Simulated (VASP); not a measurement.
# AlC (Fm-3m) in VASP: single point with PBE

Aim: the single point of AlC with PBE.

Everything below comes from runs of VASP 6.6.1. Logs are shortened: lines on timing, memory, paths and dates and some standing lists are left out, and cuts for length are marked.

## (1) The cell of the first run

It takes space group Fm-3m (No. 225, cubic). The conventional cell has a = 4.840 Å, b = 4.840 Å, c = 4.840 Å, α = 90.00°, β = 90.00°, γ = 90.00°. Al (site symmetry m-3m) has 6 C at 2.42 Å within 3.2 Å. Within 3.2 Å of C (site symmetry m-3m) lie 6 Al at 2.42 Å.

The cell was generated, and may not be a known phase.

## (2) Single point, PBE, collinear spin

The input, INCAR:

```
SYSTEM = AlC
ALGO = Normal
EDIFF = 1E-6
ENCUT = 600
GGA = PE
GGA_COMPAT = .False.
ISIF = 2
ISMEAR = 0
ISPIN = 2
LASPH = .True.
LCHARG = .False.
LORBIT = 11
LREAL = .False.
LWAVE = .False.
MAGMOM = 0 1
NBANDS = 14
NELM = 200
PREC = Accurate
SIGMA = 0.1
```

The input, KPOINTS:

```
k-points
0
Gamma
  6 6 6
  0 0 0
```

The input, POSCAR:

```
AlC
1.0
    0.0000000000      2.4200621300      2.4200621300
    2.4200621300      0.0000000000      2.4200621300
    2.4200621300      2.4200621300      0.0000000000
Al C
1 1
Direct
    0.0000000000      0.0000000000      0.0000000000
    0.5000000000      0.5000000000      0.5000000000
```

Potentials or basis: VASP PAW PBE potentials, release 64 (Al, C).

Run with:

```bash
> cat potpaw_PBE.64/Al/POTCAR potpaw_PBE.64/C/POTCAR > POTCAR
> mpirun -np 1 vasp_std > vasp.out
```

OUTCAR:

```text
SYSTEM = AlC
   EDIFF = 1E-6
   ENCUT = 600
   GGA = PE
   ISIF = 2
   ISMEAR = 0
   ISPIN = 2
   LASPH = .True.
   LORBIT = 11
   LREAL = .False.
   NELM = 200
   PREC = Accurate

 ion  position               nearest neighbor table
   1  0.000  0.000  0.000-   2 2.42   2 2.42   2 2.42   2 2.42   2 2.42   2 2.42
   2  0.500  0.500  0.500-   1 2.42   1 2.42   1 2.42   1 2.42   1 2.42   1 2.42

  LATTYP: Found a face centered cubic cell.
 ALAT       =     4.8401242600

  Lattice vectors:

 A1 = (   0.0000000000,   2.4200621300,   2.4200621300)
 A2 = (   2.4200621300,   0.0000000000,   2.4200621300)
 A3 = (   2.4200621300,   2.4200621300,   0.0000000000)

Analysis of symmetry for initial positions (statically):
=====================================================================
 Subroutine PRICEL returns:
 Original cell was already a primitive cell.

 Routine SETGRP: Setting up the symmetry group for a
 face centered cubic supercell.

 Subroutine GETGRP returns: Found 48 space group operations
 (whereof 48 operations were pure point group operations)
 out of a pool of 48 trial point group operations.

The static configuration has the point symmetry O_h .

Analysis of symmetry for dynamics (positions and initial velocities):
=====================================================================
 Subroutine PRICEL returns:
 Original cell was already a primitive cell.

 Routine SETGRP: Setting up the symmetry group for a
 face centered cubic supercell.

 Subroutine GETGRP returns: Found 48 space group operations
 (whereof 48 operations were pure point group operations)
 out of a pool of 48 trial point group operations.

The dynamic configuration has the point symmetry O_h .

Analysis of structural, dynamic, and magnetic symmetry:
=====================================================================
 Subroutine PRICEL returns:
 Original cell was already a primitive cell.

 Routine SETGRP: Setting up the symmetry group for a
 face centered cubic supercell.

 Subroutine GETGRP returns: Found 48 space group operations
 (whereof 48 operations were pure point group operations)
 out of a pool of 48 trial point group operations.

The overall configuration has the point symmetry O_h .

 Subroutine INISYM returns: Found 48 space group operations
 (whereof 48 operations are pure point group operations),
 and found     1 'primitive' translations

----------------------------------------------------------------------------------------

                                     Primitive cell

  volume of cell :      28.3472

  direct lattice vectors                    reciprocal lattice vectors
     0.000000000  2.420062130  2.420062130    -0.206606266  0.206606266  0.206606266
     2.420062130  0.000000000  2.420062130     0.206606266 -0.206606266  0.206606266
     2.420062130  2.420062130  0.000000000     0.206606266  0.206606266 -0.206606266

  length of vectors
     3.422484686  3.422484686  3.422484686     0.357852550  0.357852550  0.357852550

  position of ions in fractional coordinates (direct lattice)
     0.000000000  0.000000000  0.000000000
     0.500000000  0.500000000  0.500000000

  ion indices of the primitive-cell ions
   primitive index   ion index
                 1           1
                 2           2

----------------------------------------------------------------------------------------

 KPOINTS: k-points

Automatic generation of k-mesh.
 Grid dimensions read from file:
 generate k-points for:    6    6    6

 Generating k-lattice:

  Cartesian coordinates                     Fractional coordinates (reciprocal lattice)
    -0.034434378  0.034434378  0.034434378     0.166666667  0.000000000  0.000000000
     0.034434378 -0.034434378  0.034434378     0.000000000  0.166666667  0.000000000
     0.034434378  0.034434378 -0.034434378     0.000000000  0.000000000  0.166666667

  Length of vectors
     0.059642092  0.059642092  0.059642092

  Shift w.r.t. Gamma in fractional coordinates (k-lattice)
     0.000000000  0.000000000  0.000000000

[... 32 lines left out ...]
   PREC   = accura    normal or accurate (medium, high low for compatibility)
   ISTART =      0    job   : 0-new  1-cont  2-samecut
   ICHARG =      2    charge: 1-file 2-atom 10-const
   ISPIN  =      2    spin polarized calculation?
   LNONCOLLINEAR =      F non collinear calculations
   LSORBIT =      F    spin-orbit coupling
   LASPH  =      T    aspherical Exc in radial PAW
   ENCUT  =  600.0 eV  44.10 Ry    6.64 a.u.   6.84  6.84  6.84*2*pi/ulx,y,z
   NELM   =    200;   NELMIN=  2; NELMDL= -5     # of ELM steps
   EDIFF  = 0.1E-05   stopping-criterion for ELM
   LREAL  =      F    real-space projection
   EDIFFG = 0.1E-04   stopping-criterion for IOM
   NSW    =      0    number of steps for IOM
   IBRION =     -1    ionic relax: 0-MD 1-quasi-New 2-CG
   NFREE  =      0    steps in history (QN), initial steepest desc. (CG)
   ISIF   =      2    stress and relaxation
   ISYM   =      2    0-nonsym 1-usesym 2-fastsym
   POTIM  = 0.5000    time-step for ionic-motion
   TEBEG  =    0.0;   TEEND  =   0.0 temperature during run
   PSTRESS=    0.0 pullay stress
   NELECT =       7.0000    total number of electrons
   NUPDOWN=      -1.0000    fix difference up-down
   EMIN   =  10.00;   EMAX   =-10.00  energy-range for DOS
   EFERMI =   0.00;   METHOD = LEGACY
   ISMEAR =     0;   SIGMA  =   0.10  broadening in eV -4-tet -1-fermi 0-gaus
   EFERMI_NEDOS =   21; number of points for ismear=-14 and -15
   IALGO  =     38    algorithm
   IMIX   =      4    mixing-type and parameters
     AMIX     =   0.40;   BMIX     =  1.00
     AMIX_MAG =   1.60;   BMIX_MAG =  1.00
  volume/ion in A,a.u.               =      14.17        95.65
  Fermi-wavevector in a.u.,A,eV,Ry     =   1.027080  1.940900 14.352699  1.054894
  Thomas-Fermi vector in A             =   2.161006
   LORBIT       =     11    0 simple, 1 ext, 2 COOP (PROOUT), +10 PAW based schemes
   GGA     = PE    functional components
   LHFCALC =     F    Hartree Fock is set to
   AEXX    =    0.0000 exact exchange contribution
   IVDW    =     0    specifies the selected vdW correction
   LEPSILON=     F    determine dielectric tensor
   LRPA    =     F    only Hartree local field effects (RPA)
 spin polarized calculation
 Gauss-broadening in eV      SIGMA  =   0.10
  energy-cutoff  :      600.00
  volume of cell :       28.35
 maximum number of plane-waves:       960
   NGX = 13   NGY = 13   NGZ = 13

 number of electron       7.0000000 magnetization       0.4338986

 number of electron       7.0000000 magnetization      -0.1162606

 Free energy of the ion-electron system (eV)
  ---------------------------------------------------
  ext. energy  EPLUGINS =         0.00000000
  ---------------------------------------------------
  free energy    TOTEN  =       -10.75828408 eV

  energy without entropy =      -10.74878110  energy(sigma->0) =      -10.75353259

 E-fermi :   4.7232     XC(G=0): -10.1103

 val. band max:        4.7098704669   @ k =   0.3333   0.1667   0.0000
 cond. band min:       4.7636582380   @ k =   0.5000   0.1667   0.0000
 fundamental gap:      0.0537877710
 Fermi energy:         4.7232162667

 spin component 1

 k-point     1 :       0.0000    0.0000    0.0000
  band No.  band energies     occupation
      1      -7.0395      1.00000
      2       5.8322      0.00000
      3       5.8322      0.00000
      4       5.8322      0.00000
      5       7.8618      0.00000
      6      14.5244      0.00000
      7      14.5244      0.00000
      8      14.5244      0.00000
      9      16.1680      0.00000
     10      16.1680      0.00000
     11      16.1680      0.00000
     12      18.2298      0.00000
     13      18.2298      0.00000
     14      18.5213      0.00000
[... 240 lines left out ...]
  band No.  band energies     occupation
      1      -3.5952      1.00000
      2       0.9065      1.00000
      3       2.2051      1.00000
      4       2.4056      1.00000
      5       8.1286      0.00000
      6      11.9738      0.00000
      7      13.5171      0.00000
      8      14.6336      0.00000
      9      16.9578      0.00000
     10      20.1469      0.00000
     11      22.9395      0.00000
     12      24.8861      0.00000
     13      25.1420      0.00000
     14      28.7869      0.00000
 Fermi energy:         4.7232162667

 spin component 2

 k-point     1 :       0.0000    0.0000    0.0000
  band No.  band energies     occupation
      1      -7.1276      1.00000
      2       5.7028      0.00000
      3       5.7028      0.00000
      4       5.7028      0.00000
      5       7.7850      0.00000
      6      14.4963      0.00000
      7      14.4963      0.00000
      8      14.4963      0.00000
      9      16.1466      0.00000
     10      16.1466      0.00000
     11      16.1466      0.00000
     12      18.1797      0.00000
     13      18.1797      0.00000
     14      18.5306      0.00000
[... 241 lines left out ...]
      1      -3.7266      1.00000
      2       0.8352      1.00000
      3       2.1386      1.00000
      4       2.3229      1.00000
      5       8.0608      0.00000
      6      11.9296      0.00000
      7      13.4707      0.00000
      8      14.5465      0.00000
      9      16.9070      0.00000
     10      20.1271      0.00000
     11      22.8798      0.00000
     12      24.8220      0.00000
     13      25.1431      0.00000
     14      28.7630      0.00000

------------------------ aborting loop because EDIFF is reached ----------------------------------------

  FORCE on cell =-STRESS in cart. coord.  units (eV):
  Direction    XX          YY          ZZ          XY          YZ          ZX
  --------------------------------------------------------------------------------------
  -------------------------------------------------------------------------------------
  Total       -5.7588776     -5.7588776     -5.7588776      0.0000000      0.0000000      0.0000000
  in kB     -325.4909260   -325.4909260   -325.4909260      0.0000000      0.0000000      0.0000000
  external PRESSURE =    -325.4909260 kB  Pullay stress =       0.0000000 kB

 VOLUME and BASIS-vectors are now :
 -----------------------------------------------------------------------------
  energy-cutoff  :      600.00
  volume of cell :       28.35
      direct lattice vectors                 reciprocal lattice vectors
     0.000000000  2.420062130  2.420062130    -0.206606266  0.206606266  0.206606266
     2.420062130  0.000000000  2.420062130     0.206606266 -0.206606266  0.206606266
     2.420062130  2.420062130  0.000000000     0.206606266  0.206606266 -0.206606266

 POSITION                                       TOTAL-FORCE (eV/Angst)
 -----------------------------------------------------------------------------------
      0.00000      0.00000      0.00000        -0.000000     -0.000000     -0.000000
      2.42006      2.42006      2.42006         0.000000      0.000000      0.000000
 -----------------------------------------------------------------------------------
    total drift:                                0.000000      0.000000      0.000000

  FREE ENERGIE OF THE ION-ELECTRON SYSTEM (eV)
  ---------------------------------------------------
  free  energy   TOTEN  =       -10.7582840822 eV

  energy  without entropy=      -10.7487811015  energy(sigma->0) =      -10.75353259

 total charge

# of ion       s       p       d       tot
------------------------------------------
    1        0.346   0.263   0.000   0.609
    2        0.902   1.264   0.000   2.166
--------------------------------------------------
tot          1.248   1.527   0.000   2.775

 magnetization (x)

# of ion       s       p       d       tot
------------------------------------------
    1        0.003  -0.003   0.000  -0.000
    2       -0.002  -0.054   0.000  -0.056
--------------------------------------------------
tot          0.000  -0.057   0.000  -0.057
```

Run time: 20 s. Hardware: 1 thread of Intel Xeon 8481C, shared host; peak memory 0.16 GiB.

What came out:

* Free energy: -10.7583 eV
* Pressure: -32.5 GPa
* Net moment: -0.12 μB per cell
* Site moments: Al -0.00; C -0.06 μB
* Valence electrons inside the program's atomic spheres: Al 0.61; C 2.17

Caveat: the k points lie up to 0.37 Å⁻¹ apart; a moment this small can come from the mesh or the smearing.
